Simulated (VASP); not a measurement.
# NaLi3S2 in VASP: notebook, part 2 of 2

VASP 6.6.1.

### Step 4. Single point, PBE+D3(BJ)

Contents of INCAR:

```
PREC = Accurate
ENCUT = 520
EDIFF = 1E-6
ISMEAR = -1
SIGMA = 0.1551
LREAL = Auto
LASPH = T
NELM = 100
ALGO = Normal
ISIF = 2
LWAVE = F
LCHARG = F
GGA = PE
IVDW = 12
NBANDS = 74
ISYM = 0
```

Contents of KPOINTS:

```
Automatic mesh
0
Gamma
  1 1 1
  0.25 0.25 0.25
```

Contents of POSCAR:

```
NaLi3S2
1.0
    7.4298500000      0.0771240000      0.0832730000
    0.0771240000      7.6507920000      0.0452550000
    0.0832730000      0.0452550000      7.3555290000
Li S Na
12 8 4
Direct
   -0.0291846841      1.0336356515      0.3819570441
    0.2283087657      0.7448362372      0.4509068593
    0.5275575735      0.0015178113      1.0609477591
    0.7156172228     -0.3185400073      0.4303850797
   -0.1015901912      0.3643950522     -0.1312276762
    0.2573401163      0.0678346692      0.7095559896
    0.3109242456      0.4328844093      0.6691570683
    0.2412135672      0.4435896752      0.3062933709
    0.6432333894      0.9763535721      0.4728796726
    0.0035174699      0.3243230120      0.4374723901
   -0.3605335454      0.2255812458      0.7506927144
    0.1501716810      1.1086680180      0.0506409508
    0.0029551676      0.5338795238      0.6038646842
    0.3512138935      0.8278556609      0.1712189235
    0.5439307721      0.8043952766      0.6548433627
   -0.0168878472      1.0791289682      0.6882594468
    0.9976246159      0.3787584075      0.1472191998
    0.4117074764      0.3160903532      0.9547879173
    0.8089761156      0.9223156313      0.1438177646
    0.5810407574      0.3704911104      0.4676254309
    0.8682233999      0.7997753129      0.7810755149
    0.1662369751      0.6443348851      0.9496178416
    0.5596050610      0.6921470734      0.9602414581
    0.6877612996      0.2576159992      0.1410821222
```

Potentials or basis: VASP PAW PBE potentials, release 64 (Li_sv, S, Na_pv).

On the command line:

```console
$ cat potpaw_PBE.64/Li_sv/POTCAR potpaw_PBE.64/S/POTCAR potpaw_PBE.64/Na_pv/POTCAR > POTCAR
$ mpirun -np 1 vasp_std > vasp.out
```

OUTCAR:

```text
PREC = Accurate
   ENCUT = 520
   EDIFF = 1E-6
   ISMEAR = -1
   LREAL = Auto
   LASPH = T
   NELM = 100
   ISIF = 2
   GGA = PE
   IVDW = 12
   ISYM = 0
 IVDW          = 12

 ion  position               nearest neighbor table
   1  0.971  0.034  0.382-  10 2.29  16 2.29  19 2.33   9 2.55
   2  0.228  0.745  0.451-  14 2.32   8 2.55  13 2.58
   3  0.528  0.002  0.061-  14 2.03  19 2.26  24 2.40  23 2.49  18 2.65
   4  0.716  0.681  0.430-  15 2.27   9 2.33  20 2.61
   5  0.898  0.364  0.869-  17 2.20  11 2.40  13 2.45  16 2.63  24 2.65
   6  0.257  0.068  0.710-  16 2.05
   7  0.311  0.433  0.669-  18 2.40  13 2.46  20 2.51
   8  0.241  0.444  0.306-  10 2.20  17 2.24   2 2.55
   9  0.643  0.976  0.473-  15 2.00   4 2.33   1 2.55
  10  0.004  0.324  0.437-  13 2.03  17 2.17   8 2.20   1 2.29  16 2.62
  11  0.639  0.226  0.751-  18 2.34  20 2.39   5 2.40
  12  0.150  0.109  0.051-  17 2.44  18 2.61
  13  0.003  0.534  0.604-  10 2.03   5 2.45   7 2.46   2 2.58  21 2.60
  14  0.351  0.828  0.171-   3 2.03   2 2.32  23 2.40  22 2.60
  15  0.544  0.804  0.655-   9 2.00   4 2.27  23 2.40  21 2.60
  16  0.983  0.079  0.688-   6 2.05   1 2.29  21 2.40  10 2.62   5 2.63
  17  0.998  0.379  0.147-  10 2.17   5 2.20   8 2.24  12 2.44  24 2.50  22 2.79
  18  0.412  0.316  0.955-  11 2.34   7 2.40  24 2.52  12 2.61   3 2.65
  19  0.809  0.922  0.144-   3 2.26   1 2.33  24 2.70
  20  0.581  0.370  0.468-  11 2.39   7 2.51   4 2.61  24 2.66
  21  0.868  0.800  0.781-  16 2.40  13 2.60  15 2.60  23 2.75
  22  0.166  0.644  0.950-  14 2.60  17 2.79
  23  0.560  0.692  0.960-  14 2.40  15 2.40   3 2.49  21 2.75
  24  0.688  0.258  0.141-   3 2.40  17 2.50  18 2.52   5 2.65  20 2.66  19 2.70

IMPORTANT INFORMATION: All symmetrisations will be switched off!
NOSYMM: (Re-)initialisation of all symmetry stuff for point group C_1.

----------------------------------------------------------------------------------------

                                     Primitive cell

  volume of cell :     418.0080

  direct lattice vectors                    reciprocal lattice vectors
     7.429850000  0.077124000  0.083273000     0.134623202 -0.001348107 -0.001515794
[... 134 lines left out ...]
   IVDW    =    12    specifies the selected vdW correction
   LEPSILON=     F    determine dielectric tensor
   LRPA    =     F    only Hartree local field effects (RPA)
 non-spin polarized calculation
  energy-cutoff  :      520.00
  volume of cell :      418.01
 maximum number of plane-waves:     11255
 NGX is ok and might be reduce to    56

 number of electron     111.9999996 magnetization

 Free energy of the ion-electron system (eV)
  ---------------------------------------------------
  ext. energy  EPLUGINS =         0.00000000
  ---------------------------------------------------
  free energy    TOTEN  =       -81.80600249 eV

  energy without entropy =      -81.80428192  energy(sigma->0) =      -81.80514221

 E-fermi :   3.0372     XC(G=0):  -8.3009

 val. band max:        1.7311410926   @ k =   0.2500   0.2500   0.2500
 cond. band min:       4.3087884596   @ k =   0.2500   0.2500   0.2500
 fundamental gap:      2.5776473670
 Fermi energy:         3.0372408265

 k-point     1 :       0.2500    0.2500    0.2500
  band No.  band energies     occupation
      1     -44.0538      2.00000
      2     -44.0339      2.00000
      3     -43.9923      2.00000
      4     -43.9819      2.00000
      5     -43.8988      2.00000
      6     -43.5627      2.00000
[... 60 lines left out ...]
     67       6.8171      0.00000
     68       7.0822      0.00000
 [bands above 68 left out]

------------------------ aborting loop because EDIFF is reached ----------------------------------------

 Edisp (eV)   -6.08527

 E8    (eV) :    -2.4877

  FORCE on cell =-STRESS in cart. coord.  units (eV):
  Direction    XX          YY          ZZ          XY          YZ          ZX
  --------------------------------------------------------------------------------------
  -------------------------------------------------------------------------------------
  Total       5.23668     6.59057     5.25251     7.10263     1.78649    -2.26120
  in kB      20.07159    25.26089    20.13229    27.22357     6.84741    -8.66693
  external pressure =       21.82 kB  Pullay stress =        0.00 kB

 VOLUME and BASIS-vectors are now :
 -----------------------------------------------------------------------------
  energy-cutoff  :      520.00
  volume of cell :      418.01
      direct lattice vectors                 reciprocal lattice vectors
     7.429850000  0.077124000  0.083273000     0.134623202 -0.001348107 -0.001515794
     0.077124000  7.650792000  0.045255000    -0.001348107  0.130723679 -0.000789017
     0.083273000  0.045255000  7.355529000    -0.001515794 -0.000789017  0.135974167

 POSITION                                       TOTAL-FORCE (eV/Angst)
 -----------------------------------------------------------------------------------
      7.24741      0.34950      2.89186         0.101021     -0.552935     -0.670416
      1.79129      5.73660      3.36938         0.298906      0.203126      0.349085
      3.92487      0.05506      0.49230         0.231653      1.043386     -0.603883
      5.40533      5.28838      3.25614         0.175482     -1.229663     -0.579935
      6.77550      2.89652      6.48158         0.884305     -0.019905     -0.931771
      1.97632      0.57095      5.24366         2.198067     -0.106070      0.052784
[... 16 lines left out ...]
      4.29113      5.38209      7.14101         0.703449     -1.626260      0.658024
      5.14158      2.03039      1.10666        -0.105553      0.282067      1.179590
 -----------------------------------------------------------------------------------
    total drift:                                0.002316     -0.009133      0.002442

  FREE ENERGIE OF THE ION-ELECTRON SYSTEM (eV)
  ---------------------------------------------------
  free  energy   TOTEN  =       -87.8912767790 eV

  energy  without entropy=      -87.8895562103  energy(sigma->0) =      -87.89041649
```

stdout:

```text
POSCAR found type information on POSCAR LiS Na
 POSCAR found :  3 types and      24 ions
 scaLAPACK will be used
 LDA part: xc-table for (Slater+PW92), standard interpolation
 POSCAR, INCAR and KPOINTS ok, starting setup
 FFT: planning ... GRIDC
 FFT: planning ... GRID_SOFT
 FFT: planning ... GRID
 WAVECAR not read
 entering main loop
```

Run time: 65 s. Hardware: 1 thread of Intel Xeon 6975P-C (Granite Rapids), shared host; peak memory 0.44 GiB.

What came out:

| Property | Result |
| --- | --- |
| Free energy | -87.8913 eV |
| Largest force | 2.996 eV/Å |
| Dispersion energy per atom | -0.254 eV |

Forces in eV/Å, atoms in the order of the input:
```
Li   0.101 -0.553 -0.670
Li   0.299  0.203  0.349
Li   0.232  1.043 -0.604
Li   0.175 -1.230 -0.580
Li   0.884 -0.020 -0.932
Li   2.198 -0.106  0.053
Li   0.674 -0.067 -0.009
Li   1.443  0.188 -0.611
Li   0.062  1.995 -1.579
Li  -1.306 -0.986  0.402
Li  -0.437 -0.248 -1.015
Li  -0.096 -0.020  0.135
S    1.300  1.915  1.021
S   -2.542 -0.119  1.581
S   -1.955  0.028  0.523
S   -0.946  1.304 -0.714
S    0.315  0.001 -0.205
S    0.015 -0.521 -0.565
S    0.397 -0.366  0.714
S   -1.038 -0.601  0.182
Na  -0.235 -0.301  0.493
Na  -0.137 -0.199  0.191
Na   0.703 -1.626  0.658
Na  -0.106  0.282  1.180
```

Caveat: the k points lie up to 0.85 Å⁻¹ apart, too coarse for converged energies, forces and pressures; the cutoff is under 1.25 times the usual one of these potentials, so pressure, stress and relaxed cells hold a basis-set (Pulay) error; the atoms stand as in a frame of molecular dynamics.

### Step 5. Summary

```csv
cell,largest force (eV/Å)
"as given, atomic positions A",5.45
"as given, atomic positions B",3.86
"as given, atomic positions C",3.00
```

Alike in all rows: task single point; level PBE+D3(BJ); potentials or basis VASP PAW PBE potentials, release 64 (Li_sv, S, Na_pv); no spin polarisation; k mesh 1 × 1 × 1, shifted; cutoff (eV) 520; smearing fermi-dirac 0.1551 eV.

Caveats: all runs use coarse meshes; the cutoff is under 1.25 times the usual one of these potentials, so pressure, stress and relaxed cells hold a basis-set (Pulay) error; the atoms stand as in a frame of molecular dynamics; atoms lie so close that the PAW spheres overlap strongly, which falsifies energies and pressures (at least some runs).

Total energies depend on the potentials used, so only differences within one code and one set of settings carry meaning.
